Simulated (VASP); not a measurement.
# SiO2 (C2) in VASP: further runs

SiO2 is run at these levels: PBE; tasks: single point.

Everything below comes from runs of VASP 6.6.1. Logs are shortened: lines on timing, memory, paths and dates and some standing lists are left out, and cuts for length are marked.

## (1) The cell of the first run

The structure is monoclinic, space group C2 (No. 5). The conventional cell has a = 9.130 Å, b = 5.020 Å, c = 5.509 Å, α = 90.00°, β = 90.00°, γ = 90.00°. Within 2.2 Å of Si (site symmetry 2) lie 4 O at 1.64 to 1.66 Å. Within 2.2 Å of Si (site symmetry 1) lie 4 O at 1.63 to 1.68 Å. Within 2.2 Å of O (site symmetry 1) lie 2 Si at 1.66 to 1.67 Å. Within 2.2 Å of O (site symmetry 1) lie 2 Si at 1.64 to 1.68 Å. O (site symmetry 1) has 2 Si at 1.63 to 1.64 Å within 2.2 Å.

## (2) Single point, PBE (strain +0.0500 x Voigt [0, 1, 0, 0, 0, 0])

File INCAR:

```
SYSTEM = SiO2
  ALGO = Normal
  EDIFF = 1E-6
  ENCUT = 600
  GGA = PE
  GGA_COMPAT = .False.
  ISIF = 2
  ISMEAR = 0
  LASPH = .True.
  LCHARG = .False.
  LREAL = .False.
  LWAVE = .False.
  NBANDS = 34
  NELM = 120
  PREC = Accurate
  SIGMA = 0.05
```

File KPOINTS:

```
k-points
0
Gamma
  6 6 4
  0 0 0
```

File POSCAR:

```
SiO2
1.0
    5.0201408610      0.0000000000      0.0000000000
   -2.5100704305      4.5649479920      0.0000000000
    0.0000000000      0.0000000000      5.5089608471
Si O
3 6
Direct
    0.4765148385      0.0000000000      0.3333333333
    1.0000000000      0.4765148385      0.6666666667
    0.5234851615      0.5234851615      0.0000000000
    0.4144616106      0.2557761119      0.2054400650
    0.7442238881      0.1586854988      0.5387733983
    0.8413145012      0.5855383894      0.8721067316
    0.2557761119      0.4144616106      0.7945599350
    0.1586854988      0.7442238881      0.4612266017
    0.5855383894      0.8413145012      0.1278932684
```

Potentials or basis: VASP PAW PBE potentials, release 64 (Si, O).

Started as:

```console
cat potpaw_PBE.64/Si/POTCAR potpaw_PBE.64/O/POTCAR > POTCAR
mpirun -np 1 vasp_std > vasp.out
```

OUTCAR:

```text
SYSTEM = SiO2
   EDIFF = 1E-6
   ENCUT = 600
   GGA = PE
   ISIF = 2
   ISMEAR = 0
   LASPH = .True.
   LREAL = .False.
   NELM = 120
   PREC = Accurate

 ion  position               nearest neighbor table
   1  0.477  0.000  0.333-   9 1.64   5 1.64   8 1.66   4 1.66
   2  0.000  0.477  0.667-   7 1.63   6 1.64   8 1.67   5 1.68   3 3.12   3 3.12
   3  0.523  0.523  0.000-   6 1.63   7 1.64   4 1.67   9 1.68   2 3.12   2 3.12
   4  0.414  0.256  0.205-   1 1.66   3 1.67
   5  0.744  0.159  0.539-   1 1.64   2 1.68
   6  0.841  0.586  0.872-   3 1.63   2 1.64
   7  0.256  0.414  0.795-   2 1.63   3 1.64
   8  0.159  0.744  0.461-   1 1.66   2 1.67
   9  0.586  0.841  0.128-   1 1.64   3 1.68

  LATTYP: Found a base centered orthorhombic cell.
 ALAT       =     5.0201408610
 B/A-ratio  =     1.8186533479
 C/A-ratio  =     1.0973717670

  Lattice vectors:

 A1 = (   2.5100704305,  -4.5649479920,   0.0000000000)
 A2 = (   2.5100704305,   4.5649479920,   0.0000000000)
 A3 = (   0.0000000000,   0.0000000000,   5.5089608471)

Analysis of symmetry for initial positions (statically):
=====================================================================
 Subroutine PRICEL returns:
 Original cell was already a primitive cell.

 Routine SETGRP: Setting up the symmetry group for a
 base centered orthorhombic supercell.

 Subroutine GETGRP returns: Found  2 space group operations
 (whereof  1 operations were pure point group operations)
 out of a pool of  8 trial point group operations.

The static configuration has the point symmetry C_1 .
 The point group associated with its full space group is C_2 .

Analysis of symmetry for dynamics (positions and initial velocities):
=====================================================================
 Subroutine PRICEL returns:
 Original cell was already a primitive cell.

 Routine SETGRP: Setting up the symmetry group for a
 base centered orthorhombic supercell.

 Subroutine GETGRP returns: Found  2 space group operations
 (whereof  1 operations were pure point group operations)
 out of a pool of  8 trial point group operations.

The dynamic configuration has the point symmetry C_1 .
 The point group associated with its full space group is C_2 .

 Subroutine INISYM returns: Found  2 space group operations
 (whereof  1 operations are pure point group operations),
 and found     1 'primitive' translations

----------------------------------------------------------------------------------------

                                     Primitive cell

  volume of cell :     126.2471

  direct lattice vectors                    reciprocal lattice vectors
     5.020140861  0.000000000  0.000000000     0.199197598  0.109530273  0.000000000
    -2.510070430  4.564947992  0.000000000     0.000000000  0.219060546  0.000000000
     0.000000000  0.000000000  5.508960847     0.000000000  0.000000000  0.181522437

  length of vectors
     5.020140861  5.209530088  5.508960847     0.227324798  0.219060546  0.181522437

  position of ions in fractional coordinates (direct lattice)
     0.476514839  0.000000000  0.333333333
     1.000000000  0.476514839  0.666666667
     0.523485161  0.523485161  0.000000000
     0.414461611  0.255776112  0.205440065
     0.744223888  0.158685499  0.538773398
     0.841314501  0.585538389  0.872106732
     0.255776112  0.414461611  0.794559935
     0.158685499  0.744223888  0.461226602
     0.585538389  0.841314501  0.127893268

  ion indices of the primitive-cell ions
   primitive index   ion index
                 1           1
                 2           2
                 3           3
                 4           4
                 5           5
                 6           6
                 7           7
                 8           8
                 9           9

----------------------------------------------------------------------------------------

 KPOINTS: k-points

Automatic generation of k-mesh.
 Grid dimensions read from file:
 generate k-points for:    6    6    4

 Generating k-lattice:

  Cartesian coordinates                     Fractional coordinates (reciprocal lattice)
     0.033199600  0.018255046  0.000000000     0.166666667  0.000000000  0.000000000
     0.000000000  0.036510091  0.000000000     0.000000000  0.166666667  0.000000000
     0.000000000  0.000000000  0.045380609     0.000000000  0.000000000  0.250000000

  Length of vectors
     0.037887466  0.036510091  0.045380609

  Shift w.r.t. Gamma in fractional coordinates (k-lattice)
     0.000000000  0.000000000  0.000000000

 Subroutine IBZKPT returns following result:
 ===========================================

 Found     47 irreducible k-points:

 Following reciprocal coordinates:
            Coordinates               Weight
  0.000000  0.000000  0.000000      1.000000
  0.166667  0.000000  0.000000      4.000000
  0.333333  0.000000  0.000000      4.000000
  0.500000  0.000000  0.000000      2.000000
  0.000000  0.166667  0.000000      2.000000
  0.166667  0.166667  0.000000      4.000000
[... 16 lines left out ...]
 -0.166667 -0.166667  0.250000      4.000000
  0.333333  0.166667  0.250000      4.000000
 [... further k-points ...]
   k-points           NKPTS =     47   k-points in BZ     NKDIM =     47   number of bands    NBANDS=     34
   number of dos      NEDOS =    301   number of ions     NIONS =      9
   total plane-waves  NPLWV =  80640
   dimension x,y,z NGX =    40 NGY =   42 NGZ =   48
   dimension x,y,z NGXF=    80 NGYF=   84 NGZF=   96
   ions per type =               3   6
   NGX,Y,Z   is equivalent  to a cutoff of  13.25, 13.40, 14.49 a.u.
   NGXF,Y,Z  is equivalent  to a cutoff of  26.49, 26.81, 28.97 a.u.
 SYSTEM =  SiO2
   PREC   = accura    normal or accurate (medium, high low for compatibility)
   ISTART =      0    job   : 0-new  1-cont  2-samecut
   ICHARG =      2    charge: 1-file 2-atom 10-const
   ISPIN  =      1    spin polarized calculation?
   LNONCOLLINEAR =      F non collinear calculations
   LSORBIT =      F    spin-orbit coupling
   LASPH  =      T    aspherical Exc in radial PAW
   ENCUT  =  600.0 eV  44.10 Ry    6.64 a.u.  10.03 10.40 11.00*2*pi/ulx,y,z
   NELM   =    120;   NELMIN=  2; NELMDL= -5     # of ELM steps
   EDIFF  = 0.1E-05   stopping-criterion for ELM
   LREAL  =      F    real-space projection
   EDIFFG = 0.1E-04   stopping-criterion for IOM
   NSW    =      0    number of steps for IOM
   IBRION =     -1    ionic relax: 0-MD 1-quasi-New 2-CG
   NFREE  =      0    steps in history (QN), initial steepest desc. (CG)
   ISIF   =      2    stress and relaxation
   ISYM   =      2    0-nonsym 1-usesym 2-fastsym
   POTIM  = 0.5000    time-step for ionic-motion
   TEBEG  =    0.0;   TEEND  =   0.0 temperature during run
   PSTRESS=    0.0 pullay stress
   NELECT =      48.0000    total number of electrons
   NUPDOWN=      -1.0000    fix difference up-down
   EMIN   =  10.00;   EMAX   =-10.00  energy-range for DOS
   EFERMI =   0.00;   METHOD = LEGACY
   ISMEAR =     0;   SIGMA  =   0.05  broadening in eV -4-tet -1-fermi 0-gaus
   EFERMI_NEDOS =   21; number of points for ismear=-14 and -15
   IALGO  =     38    algorithm
   IMIX   =      4    mixing-type and parameters
     AMIX     =   0.40;   BMIX     =  1.00
     AMIX_MAG =   1.60;   BMIX_MAG =  1.00
  volume/ion in A,a.u.               =      14.03        94.66
  Fermi-wavevector in a.u.,A,eV,Ry     =   1.185991  2.241198 19.137614  1.406575
  Thomas-Fermi vector in A             =   2.322173
   LORBIT       =      0    0 simple, 1 ext, 2 COOP (PROOUT), +10 PAW based schemes
   GGA     = PE    functional components
   LHFCALC =     F    Hartree Fock is set to
   AEXX    =    0.0000 exact exchange contribution
   IVDW    =     0    specifies the selected vdW correction
   LEPSILON=     F    determine dielectric tensor
   LRPA    =     F    only Hartree local field effects (RPA)
 non-spin polarized calculation
 Gauss-broadening in eV      SIGMA  =   0.05
  energy-cutoff  :      600.00
  volume of cell :      126.25
 maximum number of plane-waves:      4250
   NGX = 21   NGY = 21   NGZ = 23

 number of electron      47.9999998 magnetization

 Free energy of the ion-electron system (eV)
  ---------------------------------------------------
  ext. energy  EPLUGINS =         0.00000000
  ---------------------------------------------------
  free energy    TOTEN  =       -70.90708020 eV

  energy without entropy =      -70.90708020  energy(sigma->0) =      -70.90708020

 E-fermi :   0.5391     XC(G=0):  -8.6992

 val. band max:        0.3180636986   @ k =   0.3333   0.3333   0.0000
 cond. band min:       5.5488357008   @ k =   0.0000   0.0000   0.0000
 fundamental gap:      5.2307720021
 Fermi energy:         0.5390836681

 k-point     1 :       0.0000    0.0000    0.0000
  band No.  band energies     occupation
      1     -18.7389      2.00000
      2     -17.4633      2.00000
      3     -17.1523      2.00000
      4     -17.0210      2.00000
      5     -16.7136      2.00000
      6     -16.6294      2.00000
[... 26 lines left out ...]
     33      12.1388      0.00000
     34      12.3517      0.00000

 k-point     2 :       0.1667    0.0000    0.0000
  band No.  band energies     occupation
      1     -18.6624      2.00000
      2     -17.4817      2.00000
      3     -17.3225      2.00000
      4     -16.9273      2.00000
      5     -16.7148      2.00000
      6     -16.6429      2.00000
[... 26 lines left out ...]
     33      11.9207      0.00000
     34      12.3872      0.00000
[... 775 lines left out ...]
     33      11.6844      0.00000
     34      11.9674      0.00000

 k-point    24 :       0.3333    0.1667    0.2500
  band No.  band energies     occupation
      1     -18.2954      2.00000
      2     -17.8590      2.00000
      3     -17.4321      2.00000
      4     -16.8393      2.00000
      5     -16.7471      2.00000
      6     -16.6801      2.00000
[... 26 lines left out ...]
     33      11.4561      0.00000
     34      11.8151      0.00000

 [... further k-points ...]

------------------------ aborting loop because EDIFF is reached ----------------------------------------

  FORCE on cell =-STRESS in cart. coord.  units (eV):
  Direction    XX          YY          ZZ          XY          YZ          ZX
  --------------------------------------------------------------------------------------
  -------------------------------------------------------------------------------------
  Total       -2.8102180    -11.0633218     -4.7657171      0.0000000      0.4572877      0.0000000
  in kB      -35.6639278   -140.4024559    -60.4807849      0.0000000      5.8033483      0.0000000
  external PRESSURE =     -78.8490562 kB  Pullay stress =       0.0000000 kB

 VOLUME and BASIS-vectors are now :
 -----------------------------------------------------------------------------
  energy-cutoff  :      600.00
  volume of cell :      126.25
      direct lattice vectors                 reciprocal lattice vectors
     5.020140861  0.000000000  0.000000000     0.199197598  0.109530273  0.000000000
    -2.510070430  4.564947992  0.000000000     0.000000000  0.219060546  0.000000000
     0.000000000  0.000000000  5.508960847     0.000000000  0.000000000  0.181522437

 POSITION                                       TOTAL-FORCE (eV/Angst)
 -----------------------------------------------------------------------------------
      2.39217      0.00000      1.83632        -0.466395      0.000000      0.000000
     -1.19609      2.17527      3.67264        -0.308854     -0.218914     -1.139334
      1.31398      2.38968      0.00000        -0.308854      0.218914      1.139334
      1.43864      1.16760      1.13176         0.364815      0.156077     -0.309287
      3.33780      0.72439      2.96808         0.180362      1.142742      0.341011
      2.75377      2.67295      4.80440        -0.003125     -0.210731     -0.124178
      0.24370      1.89200      4.37720        -0.003125      0.210731      0.124178
     -1.07143      3.39734      2.54088         0.364815     -0.156077      0.309287
      0.82773      3.84056      0.70456         0.180362     -1.142742     -0.341011
 -----------------------------------------------------------------------------------
    total drift:                               -0.000259      0.000022     -0.000003

  FREE ENERGIE OF THE ION-ELECTRON SYSTEM (eV)
  ---------------------------------------------------
  free  energy   TOTEN  =       -70.9070801976 eV

  energy  without entropy=      -70.9070801976  energy(sigma->0) =      -70.90708020
```

It took 8.1 min on 1 thread of Oxide Virtual Turin-like, shared host; peak memory 0.33 GiB.

What came out:

```
Free energy            : -70.9071 eV
Pressure               : -7.9 GPa
Largest force          : 1.206 eV/Å
Band gap on the k mesh : 5.23 eV (least direct gap 5.53 eV)
```

Forces in eV/Å, atoms in the order of the input:
```
Si  -0.466  0.000  0.000
Si  -0.309 -0.219 -1.139
Si  -0.309  0.219  1.139
O    0.365  0.156 -0.309
O    0.180  1.143  0.341
O   -0.003 -0.211 -0.124
O   -0.003  0.211  0.124
O    0.365 -0.156  0.309
O    0.180 -1.143 -0.341
```

Levels at points of the mesh, in eV from the valence-band top:
```
           k point  band 20  band 21  band 22  band 23  band 24  band 25  band 26  band 27  band 28  band 29
(0.00, 0.00, 0.00)    -1.01    -0.81    -0.59    -0.30    -0.29     5.23     8.64     8.86     8.95     8.95
(0.50, 0.00, 0.00)    -1.08    -1.03    -0.71    -0.20    -0.01     7.22     8.09     9.07     9.14     9.79
(0.00, 0.50, 0.00)    -1.01    -0.94    -0.73    -0.31    -0.05     7.44     8.15     8.82     9.20     9.59
(0.00, 0.00, 0.50)    -1.39    -1.15    -0.21    -0.11    -0.10     7.00     7.20     8.61     9.15     9.46
(0.50, 0.00, 0.50)    -1.10    -0.89    -0.66    -0.55    -0.18     7.52     8.38     9.13     9.30     9.60
(0.00, 0.50, 0.50)    -1.02    -0.81    -0.76    -0.57    -0.26     7.75     8.32     9.15     9.23     9.58
```

Caveat: the cell differs from its parent crystal (strain +0.0500 x Voigt [0, 1, 0, 0, 0, 0]); the stress differs along the axes, from -14 to -4 GPa; forces of over 1 eV/Å act on the atoms, so gaps and moduli don't describe the material at rest. A k mesh can miss the band edges.

(Continued in part 2 of 3.)
